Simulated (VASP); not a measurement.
# Mo (Pm-3m) in VASP: further runs, part 2 of 2

VASP 6.6.1. Earlier steps stand in the parts before.

## Step 4: Electric field gradients, PBE (volume scaled by 1.06)

INCAR reads:

```
SYSTEM = Mo
PREC = Accurate ; ENCUT = 520
EDIFF = 1E-8 ; ISMEAR = -1
SIGMA = 0.03 ; LREAL = .FALSE.
LASPH = .TRUE. ; NELM = 60
ALGO = Normal ; ISIF = 2
LWAVE = .FALSE. ; LCHARG = .FALSE.
GGA = PE ; LEFG = .TRUE.
NBANDS = 13
```

KPOINTS reads:

```
regular mesh
0
G
  12 12 12
  0 0 0
```

POSCAR reads:

```
Mo
1.0
    2.6559672451      0.0000000000      0.0000000000
    0.0000000000      2.6559672451      0.0000000000
    0.0000000000      0.0000000000      2.6559672451
Mo
1
Direct
    0.0000000000      0.0000000000      0.0000000000
```

Potentials or basis: VASP PAW PBE potentials, release 64 (Mo_sv).

Run with:

```sh
cat potpaw_PBE.64/Mo_sv/POTCAR > POTCAR
mpirun -np 1 vasp_std > vasp.out
```

OUTCAR:

```text
SYSTEM = Mo
   PREC = Accurate
   ENCUT = 520
   EDIFF = 1E-8
   ISMEAR = -1
   LREAL = .FALSE.
   LASPH = .TRUE.
   NELM = 60
   ISIF = 2
   GGA = PE

 ion  position               nearest neighbor table
   1  0.000  0.000  0.000-

  LATTYP: Found a simple cubic cell.
 ALAT       =     2.6559672451

  Lattice vectors:

 A1 = (   2.6559672451,   0.0000000000,   0.0000000000)
 A2 = (   0.0000000000,   2.6559672451,   0.0000000000)
 A3 = (   0.0000000000,   0.0000000000,   2.6559672451)

Analysis of symmetry for initial positions (statically):
=====================================================================
 Subroutine PRICEL returns:
 Original cell was already a primitive cell.

 Routine SETGRP: Setting up the symmetry group for a
 simple cubic supercell.

 Subroutine GETGRP returns: Found 48 space group operations
 (whereof 48 operations were pure point group operations)
 out of a pool of 48 trial point group operations.

The static configuration has the point symmetry O_h .

Analysis of symmetry for dynamics (positions and initial velocities):
=====================================================================
 Subroutine PRICEL returns:
 Original cell was already a primitive cell.

 Routine SETGRP: Setting up the symmetry group for a
 simple cubic supercell.

 Subroutine GETGRP returns: Found 48 space group operations
 (whereof 48 operations were pure point group operations)
 out of a pool of 48 trial point group operations.

The dynamic configuration has the point symmetry O_h .

 Subroutine INISYM returns: Found 48 space group operations
 (whereof 48 operations are pure point group operations),
 and found     1 'primitive' translations

----------------------------------------------------------------------------------------

                                     Primitive cell

  volume of cell :      18.7356

  direct lattice vectors                    reciprocal lattice vectors
     2.655967245  0.000000000  0.000000000     0.376510667  0.000000000  0.000000000
     0.000000000  2.655967245  0.000000000     0.000000000  0.376510667  0.000000000
     0.000000000  0.000000000  2.655967245     0.000000000  0.000000000  0.376510667

  length of vectors
     2.655967245  2.655967245  2.655967245     0.376510667  0.376510667  0.376510667

  position of ions in fractional coordinates (direct lattice)
     0.000000000  0.000000000  0.000000000

  ion indices of the primitive-cell ions
   primitive index   ion index
                 1           1

----------------------------------------------------------------------------------------

 KPOINTS: regular mesh

Automatic generation of k-mesh.
 Grid dimensions read from file:
 generate k-points for:   12   12   12

 Generating k-lattice:

  Cartesian coordinates                     Fractional coordinates (reciprocal lattice)
     0.031375889  0.000000000  0.000000000     0.083333333  0.000000000  0.000000000
     0.000000000  0.031375889  0.000000000     0.000000000  0.083333333  0.000000000
     0.000000000  0.000000000  0.031375889     0.000000000  0.000000000  0.083333333
[... 67 lines left out ...]
   PSTRESS=    0.0 pullay stress
   NELECT =      14.0000    total number of electrons
   NUPDOWN=      -1.0000    fix difference up-down
   EMIN   =  10.00;   EMAX   =-10.00  energy-range for DOS
   EFERMI =   0.00;   METHOD = LEGACY
   ISMEAR =    -1;   SIGMA  =   0.03  broadening in eV -4-tet -1-fermi 0-gaus
   EFERMI_NEDOS =   21; number of points for ismear=-14 and -15
   IALGO  =     38    algorithm
   IMIX   =      4    mixing-type and parameters
     AMIX     =   0.40;   BMIX     =  1.00
     AMIX_MAG =   1.60;   BMIX_MAG =  1.00
  volume/ion in A,a.u.               =      18.74       126.43
  Fermi-wavevector in a.u.,A,eV,Ry     =   1.485576  2.807331 30.027177  2.206935
  Thomas-Fermi vector in A             =   2.598970
   LORBIT       =      0    0 simple, 1 ext, 2 COOP (PROOUT), +10 PAW based schemes
   GGA     = PE    functional components
   LHFCALC =     F    Hartree Fock is set to
   AEXX    =    0.0000 exact exchange contribution
   IVDW    =     0    specifies the selected vdW correction
   LEPSILON=     F    determine dielectric tensor
   LRPA    =     F    only Hartree local field effects (RPA)
 non-spin polarized calculation
  energy-cutoff  :      520.00
  volume of cell :       18.74
 maximum number of plane-waves:       518
 NGX is ok and might be reduce to    20
   NGX =  9   NGY =  9   NGZ =  9

 number of electron      14.0000008 magnetization

 Free energy of the ion-electron system (eV)
  ---------------------------------------------------
  ext. energy  EPLUGINS =         0.00000000
  ---------------------------------------------------
  free energy    TOTEN  =        -9.75828215 eV

  energy without entropy =       -9.75478871  energy(sigma->0) =       -9.75653543

 E-fermi :   9.7395     XC(G=0): -12.2559

 val. band max:        9.7280181842   @ k =   0.3333   0.3333   0.1667
 cond. band min:       9.7622144433   @ k =   0.4167   0.3333   0.1667
 fundamental gap:      0.0341962591
 Fermi energy:         9.7395219107

 k-point     1 :       0.0000    0.0000    0.0000
  band No.  band energies     occupation
      1     -51.3151      2.00000
      2     -24.7175      2.00000
      3     -24.7175      2.00000
      4     -24.7175      2.00000
      5       3.5354      2.00000
      6       5.9488      2.00000
      7       5.9488      2.00000
      8      13.2783      0.00000
      9      13.2783      0.00000
     10      13.2783      0.00000
     11      24.7420      0.00000
     12      24.7420      0.00000
     13      24.7420      0.00000
[... 354 lines left out ...]
  band No.  band energies     occupation
      1     -51.0582      2.00000
      2     -25.7358      2.00000
      3     -25.5001      2.00000
      4     -24.5349      2.00000
      5       5.7974      2.00000
      6       7.2797      2.00000
      7      10.9614      0.00000
      8      11.3394      0.00000
      9      11.4914      0.00000
     10      13.3670      0.00000
     11      18.1611      0.00000
     12      23.6782      0.00000
     13      25.8801      0.00000

 [... further k-points ...]
[... 5 lines left out ...]
  --------------------------------------------------------------------------------------
  -------------------------------------------------------------------------------------
  Total       -1.1278653     -1.1278653     -1.1278653     -0.0000000      0.0000000      0.0000000
  in kB      -96.4494341    -96.4494341    -96.4494341     -0.0000000      0.0000000      0.0000000
  external PRESSURE =     -96.4494341 kB  Pullay stress =       0.0000000 kB

 VOLUME and BASIS-vectors are now :
 -----------------------------------------------------------------------------
  energy-cutoff  :      520.00
  volume of cell :       18.74
      direct lattice vectors                 reciprocal lattice vectors
     2.655967245  0.000000000  0.000000000     0.376510667  0.000000000  0.000000000
     0.000000000  2.655967245  0.000000000     0.000000000  0.376510667  0.000000000
     0.000000000  0.000000000  2.655967245     0.000000000  0.000000000  0.376510667

 POSITION                                       TOTAL-FORCE (eV/Angst)
 -----------------------------------------------------------------------------------
      0.00000      0.00000      0.00000         0.000000      0.000000      0.000000
 -----------------------------------------------------------------------------------
    total drift:                                0.000000      0.000000      0.000000

  FREE ENERGIE OF THE ION-ELECTRON SYSTEM (eV)
  ---------------------------------------------------
  free  energy   TOTEN  =        -9.7582821521 eV

  energy  without entropy=       -9.7547887129  energy(sigma->0) =       -9.75653543

 Electric field gradients (V/A^2)
---------------------------------------------------------------------
 ion       V_xx      V_yy      V_zz      V_xy      V_xz      V_yz
---------------------------------------------------------------------
   1      -0.000    -0.000    -0.000     0.000     0.000     0.000
---------------------------------------------------------------------

 Electric field gradients after diagonalization (V/A^2)
 (convention: |V_zz| > |V_xx| > |V_yy|)
----------------------------------------------------------------------
 ion       V_xx      V_yy      V_zz     asymmetry (V_yy - V_xx)/ V_zz
----------------------------------------------------------------------
   1      -0.000    -0.000    -0.000      -0.443
----------------------------------------------------------------------

           NMR quadrupolar parameters

 Cq : quadrupolar parameter    Cq=e*Q*V_zz/h
 eta: asymmetry parameters     (V_yy - V_xx)/ V_zz
 Q  : nuclear electric quadrupole moment in mb (millibarn)
----------------------------------------------------------------------
 ion       Cq(MHz)       eta       Q (mb)
----------------------------------------------------------------------
   1      -0.000      -0.443       1.000
----------------------------------------------------------------------
```

stdout:

```text
POSCAR found type information on POSCAR Mo
 POSCAR found :  1 types and       1 ions
 scaLAPACK will be used
 LDA part: xc-table for (Slater+PW92), standard interpolation
 POSCAR, INCAR and KPOINTS ok, starting setup
 FFT: planning ... GRIDC
 FFT: planning ... GRID_SOFT
 FFT: planning ... GRID
 WAVECAR not read
 entering main loop
ion   1
```

Wall time 30 s (1 thread of Intel Xeon 8259CL, shared host); peak memory 0.13 GiB.

Results:

| Property | Result |
| --- | --- |
| Free energy | -9.7583 eV |
| Pressure | -9.6 GPa |
| Band gap on the k mesh | zero (band 7 reaches 11.05 eV, above the bottom of band 8 at 9.09 eV) |

Caveat: the cell differs from its parent crystal (volume scaled by 1.06); without QUAD_EFG the Cq values of the log hold for a quadrupole moment of 1 mb, not for the nuclei.

## Step 5: Density of states, PBE

This run uses another cell than the first one, of 17.68 Å³/atom, 1.020 times its volume.

POSCAR reads:

```
Mo
1.0
    2.6048782310      0.0000000000      0.0000000000
    0.0000000000      2.6048782310      0.0000000000
    0.0000000000      0.0000000000      2.6048782310
Mo
1
Direct
    0.0000000000      0.0000000000      0.0000000000
```

INCAR.step1 reads:

```
SYSTEM = Mo
ALGO     = Normal         ! electronic algorithm
EDIFF    = 1E-6           ! SCF threshold, eV
ENCUT    = 520            ! plane-wave cutoff, eV
GGA      = PE             ! functional
ISIF     = 2              ! what is computed and relaxed
ISMEAR   = -1             ! smearing method
LASPH    = .True.         ! aspherical terms in the spheres
LCHARG   = .True.         ! write CHGCAR
LMAXMIX  = 4              ! l up to which the mixer works
LREAL    = .False.        ! projectors in reciprocal space
LWAVE    = .False.        ! write WAVECAR
NBANDS   = 13             ! bands
NELM     = 60             ! most SCF steps
PREC     = Accurate       ! precision mode
SIGMA    = 0.03           ! smearing width, eV
```

KPOINTS.step1 reads:

```
k-points
0
Gamma
  12 12 12
  0 0 0
```

INCAR.step2 reads:

```
SYSTEM = Mo
ALGO     = Normal         ! electronic algorithm
EDIFF    = 1E-6           ! SCF threshold, eV
ENCUT    = 520            ! plane-wave cutoff, eV
GGA      = PE             ! functional
ICHARG   = 11             ! starting density
ISIF     = 2              ! what is computed and relaxed
ISMEAR   = -5             ! smearing method
LASPH    = .True.         ! aspherical terms in the spheres
LCHARG   = .False.        ! write CHGCAR
LMAXMIX  = 4              ! l up to which the mixer works
LORBIT   = 10             ! projections on sites
LREAL    = .False.        ! projectors in reciprocal space
LWAVE    = .False.        ! write WAVECAR
NEDOS    = 1001           ! points of the DOS
NELM     = 60             ! most SCF steps
PREC     = Accurate       ! precision mode
SIGMA    = 0.03           ! smearing width, eV
```

KPOINTS.step2 reads:

```
k-points
0
Gamma
  18 18 18
  0 0 0
```

Potentials or basis: VASP PAW PBE potentials, release 64 (Mo_sv).

Run with:

```sh
cat potpaw_PBE.64/Mo_sv/POTCAR > POTCAR
cp INCAR.step1 INCAR
cp KPOINTS.step1 KPOINTS
mpirun -np 1 vasp_std > vasp.out
cp INCAR.step2 INCAR
cp KPOINTS.step2 KPOINTS
mpirun -np 1 vasp_std > vasp.out
```

OUTCAR:

```text
SYSTEM = Mo
   EDIFF = 1E-6
   ENCUT = 520
   GGA = PE
   ICHARG = 11
   ISIF = 2
   ISMEAR = -5
   LASPH = .True.
   LORBIT = 10
   LREAL = .False.
   NELM = 60
   PREC = Accurate

 ion  position               nearest neighbor table
   1  0.000  0.000  0.000-

  LATTYP: Found a simple cubic cell.
 ALAT       =     2.6048782310

  Lattice vectors:

 A1 = (   2.6048782310,   0.0000000000,   0.0000000000)
 A2 = (   0.0000000000,   2.6048782310,   0.0000000000)
 A3 = (   0.0000000000,   0.0000000000,   2.6048782310)

Analysis of symmetry for initial positions (statically):
=====================================================================
 Subroutine PRICEL returns:
 Original cell was already a primitive cell.

 Routine SETGRP: Setting up the symmetry group for a
 simple cubic supercell.

 Subroutine GETGRP returns: Found 48 space group operations
 (whereof 48 operations were pure point group operations)
 out of a pool of 48 trial point group operations.

The static configuration has the point symmetry O_h .

Analysis of symmetry for dynamics (positions and initial velocities):
=====================================================================
 Subroutine PRICEL returns:
 Original cell was already a primitive cell.

 Routine SETGRP: Setting up the symmetry group for a
 simple cubic supercell.

 Subroutine GETGRP returns: Found 48 space group operations
 (whereof 48 operations were pure point group operations)
 out of a pool of 48 trial point group operations.

The dynamic configuration has the point symmetry O_h .

 Subroutine INISYM returns: Found 48 space group operations
 (whereof 48 operations are pure point group operations),
 and found     1 'primitive' translations

----------------------------------------------------------------------------------------
[... 114 lines left out ...]
  volume/ion in A,a.u.               =      17.68       119.28
  Fermi-wavevector in a.u.,A,eV,Ry     =   1.514712  2.862391 31.216563  2.294353
  Thomas-Fermi vector in A             =   2.624333
   LORBIT       =     10    0 simple, 1 ext, 2 COOP (PROOUT), +10 PAW based schemes
   GGA     = PE    functional components
   LHFCALC =     F    Hartree Fock is set to
   AEXX    =    0.0000 exact exchange contribution
   IVDW    =     0    specifies the selected vdW correction
   LEPSILON=     F    determine dielectric tensor
   LRPA    =     F    only Hartree local field effects (RPA)
 non-spin polarized calculation
 Fermi weights with tetrahedron method with Bloechl corrections
  energy-cutoff  :      520.00
  volume of cell :       17.68
 maximum number of plane-waves:       488
 NGX is ok and might be reduce to    20

 number of electron      13.9999996 magnetization

 Free energy of the ion-electron system (eV)
  ---------------------------------------------------
  ext. energy  EPLUGINS =         0.00000000
  ---------------------------------------------------
  free energy    TOTEN  =        -9.78407590 eV

  energy without entropy =       -9.78407590  energy(sigma->0) =       -9.78407590

 E-fermi :  10.6219     XC(G=0): -12.5673

 val. band max:       10.7174656665   @ k =   0.3889   0.2778   0.1111
 cond. band min:      10.5922450571   @ k =   0.4444   0.3333   0.1667
 fundamental gap:     -0.1252206094
 Fermi energy:        10.6218590472

 k-point     1 :       0.0000    0.0000    0.0000
  band No.  band energies     occupation
      1     -50.5109      2.00000
      2     -23.7962      2.00000
      3     -23.7962      2.00000
      4     -23.7962      2.00000
      5       4.1520      2.00000
      6       6.4720      2.00000
      7       6.4720      2.00000
      8      14.3966      0.00000
      9      14.3966      0.00000
     10      14.3966      0.00000
     11      26.0449      0.00000
[... 309 lines left out ...]
 k-point    24 :       0.3333    0.1111    0.0000
  band No.  band energies     occupation
      1     -50.3449      2.00000
      2     -24.8807      2.00000
      3     -23.8698      2.00000
      4     -23.6812      2.00000
      5       6.5887      2.00000
      6       7.4822      2.00000
      7       9.3823      2.00000
      8      11.9320      0.00000
      9      11.9390      0.00000
     10      14.2067      0.00000
     11      20.3579      0.00000

 [... further k-points ...]
[... 5 lines left out ...]
  --------------------------------------------------------------------------------------
  -------------------------------------------------------------------------------------
  Total       -0.0006618     -0.0006618     -0.0006618      0.0000000      0.0000000     -0.0000000
  in kB       -0.0599933     -0.0599933     -0.0599933      0.0000000      0.0000000     -0.0000000
  external PRESSURE =      -0.0599933 kB  Pullay stress =       0.0000000 kB

 VOLUME and BASIS-vectors are now :
 -----------------------------------------------------------------------------
  energy-cutoff  :      520.00
  volume of cell :       17.68
      direct lattice vectors                 reciprocal lattice vectors
     2.604878231  0.000000000  0.000000000     0.383895104  0.000000000  0.000000000
     0.000000000  2.604878231  0.000000000     0.000000000  0.383895104  0.000000000
     0.000000000  0.000000000  2.604878231     0.000000000  0.000000000  0.383895104

 POSITION                                       TOTAL-FORCE (eV/Angst)
 -----------------------------------------------------------------------------------
      0.00000      0.00000      0.00000         0.000000      0.000000      0.000000
 -----------------------------------------------------------------------------------
    total drift:                                0.000000      0.000000      0.000000

  FREE ENERGIE OF THE ION-ELECTRON SYSTEM (eV)
  ---------------------------------------------------
  free  energy   TOTEN  =        -9.7840759039 eV

  energy  without entropy=       -9.7840759039  energy(sigma->0) =       -9.78407590

 total charge

# of ion       s       p       d       tot
------------------------------------------
    1        2.392   6.129   4.054  12.575
```

OUTCAR.step1:

```text
SYSTEM = Mo
   EDIFF = 1E-6
   ENCUT = 520
   GGA = PE
   ISIF = 2
   ISMEAR = -1
   LASPH = .True.
[... 601 lines left out ...]
 -----------------------------------------------------------------------------------
      0.00000      0.00000      0.00000         0.000000      0.000000      0.000000
 -----------------------------------------------------------------------------------
    total drift:                               -0.000000      0.000000      0.000000

  FREE ENERGIE OF THE ION-ELECTRON SYSTEM (eV)
  ---------------------------------------------------
  free  energy   TOTEN  =        -9.7901342632 eV

  energy  without entropy=       -9.7870109961  energy(sigma->0) =       -9.78857263
```

OSZICAR.step1:

```text
N       E                     dE             d eps       ncg     rms          rms(c)
DAV:   1     0.939101885131E+02    0.93910E+02   -0.80434E+03  2228   0.109E+03
DAV:   2    -0.907591689824E+01   -0.10299E+03   -0.98696E+02  2459   0.303E+02
DAV:   3    -0.102186465844E+02   -0.11427E+01   -0.11396E+01  2539   0.325E+01
DAV:   4    -0.102216065005E+02   -0.29599E-02   -0.29599E-02  2384   0.200E+00
DAV:   5    -0.102216287828E+02   -0.22282E-04   -0.22282E-04  2559   0.154E-01    0.118E+01
DAV:   6    -0.983485853753E+01    0.38677E+00   -0.53539E-01  2229   0.853E+00    0.369E+00
DAV:   7    -0.979198180083E+01    0.42877E-01   -0.91555E-02  2339   0.338E+00    0.783E-01
DAV:   8    -0.979010177833E+01    0.18800E-02   -0.37042E-03  2239   0.757E-01    0.709E-02
DAV:   9    -0.979013155345E+01   -0.29775E-04   -0.60090E-05  2629   0.100E-01    0.468E-02
DAV:  10    -0.979013398239E+01   -0.24289E-05   -0.15830E-05  2284   0.469E-02    0.350E-03
DAV:  11    -0.979013426325E+01   -0.28085E-06   -0.18656E-07  1212   0.555E-03
   1 F= -.97901343E+01 E0= -.97885726E+01  d E =-.312327E-02
```

It took 48 s on 1 thread of Intel Xeon 8259CL, shared host; peak memory 0.16 GiB.

What came out:

```yaml
Valence_electrons_inside_the_program's_atomic_spheres: Mo 12.57
```

Caveat: tetrahedron occupations give inexact forces and stress in metals.

## Step 6: Summary

```tsv
task	cell	k mesh for the DOS	occupations for the DOS	gap on the mesh (eV)	pressure (GPa)
electric field gradients	a = 2.587 Å, 1 atom	-	-	none	4.6
electric field gradients	a = 2.622 Å, 1 atom	-	-	none	-3.3
electric field gradients	a = 2.656 Å, 1 atom	-	-	none	-9.6
density of states	a = 2.605 Å, 1 atom	18 × 18 × 18	tetrahedron	-	-
```

Alike in all rows: level PBE; potentials or basis VASP PAW PBE potentials, release 64 (Mo_sv); no spin polarisation; k mesh 12 × 12 × 12; cutoff (eV) 520; smearing fermi-dirac 0.03 eV.

Caveats: tetrahedron occupations give inexact forces and stress in metals (some runs).

Absolute energies hang on the potentials; compare differences alone.
